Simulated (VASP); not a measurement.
# Zr3TiN4: relaxation of cell and atoms with PBE

Zr3TiN4:

```
CELL_PARAMETERS angstrom
4.52728 0.00000 0.00000
0.00000 4.52728 0.00000
0.00000 0.00000 4.52728
ATOMIC_POSITIONS crystal
Zr 0.00000 0.00000 0.50000
Zr 0.50000 0.00000 0.00000
Zr 0.00000 0.50000 0.00000
Ti 0.50000 0.50000 0.50000
N 0.50000 0.50000 0.00000
N 0.00000 0.50000 0.50000
N 0.50000 0.00000 0.50000
N 0.00000 0.00000 0.00000
```

```
Program                : VASP 6.6.1
Task                   : relaxation of cell and atoms
Functional             : PBE
Potentials or basis    : VASP PAW PBE potentials, release 64 (Zr_sv, Ti_sv, N)
Cutoff                 : 600 eV
k mesh                 : 8 × 8 × 8
Occupations            : gaussian, width 0.1 eV
Spin                   : no spin polarisation
Dipole correction      : no
Further INCAR settings : ALGO = Normal; EDIFF = 1e-06; IBRION = 2; EDIFFG = -0.01; NSW = 100; ISIF = 3
```

```yaml
Relaxed_volume: 11.61 Å³/atom
Relaxed_cell: a = 4.528 Å, b = 4.528 Å, c = 4.528 Å, α = 90.00°, β = 90.00°, γ = 90.00°
Space_group_after_relaxing_to_0.1_Å: Pm-3m (No. 221)
Energy_gained_by_relaxing: 0.0 meV/atom
Ionic_steps: 3
Pressure_after_relaxing: 0.0 GPa
Band_gap_on_the_k_mesh: zero (bands 34 and 35 overlap by 3.79 eV)
```

Final structure:
```yaml
crystal:
  lattice:
    - [4.52845, 0.00000, 0.00000]
    - [0.00000, 4.52845, 0.00000]
    - [0.00000, 0.00000, 4.52845]
  atoms:
    - { symbol: Zr, position: [0.00000, 0.00000, 0.50000] }
    - { symbol: Zr, position: [0.50000, 0.00000, 0.00000] }
    - { symbol: Zr, position: [0.00000, 0.50000, 0.00000] }
    - { symbol: Ti, position: [0.50000, 0.50000, 0.50000] }
    - { symbol: N, position: [0.50000, 0.50000, 0.00000] }
    - { symbol: N, position: [0.00000, 0.50000, 0.50000] }
    - { symbol: N, position: [0.50000, 0.00000, 0.50000] }
    - { symbol: N, position: [0.00000, 0.00000, 0.00000] }
```

Levels at points of the mesh, in eV from the Fermi level:
```csv
k point,band 30,band 31,band 32,band 33,band 34,band 35,band 36,band 37,band 38,band 39
"(0.00, 0.00, 0.00)",-2.87,-2.87,-2.87,-2.44,-2.44,-2.44,-0.41,-0.41,-0.41,0.94
"(0.50, 0.00, 0.00)",-3.25,-3.21,-3.21,-2.20,-1.91,0.62,0.62,1.14,1.33,1.33
"(0.50, 0.50, 0.00)",-4.67,-4.35,-4.35,0.75,0.75,1.35,1.68,1.86,1.90,1.90
"(0.50, 0.50, 0.50)",-5.65,-4.99,-4.99,1.35,1.35,1.35,3.18,3.18,3.31,3.31
```

It took 6.2 min on 1 thread of Intel(R) Xeon(R) Platinum 8259CL CPU @ 2.50GHz (Skylake/Cascade Lake) (shared host), peak memory 0.29 GiB.
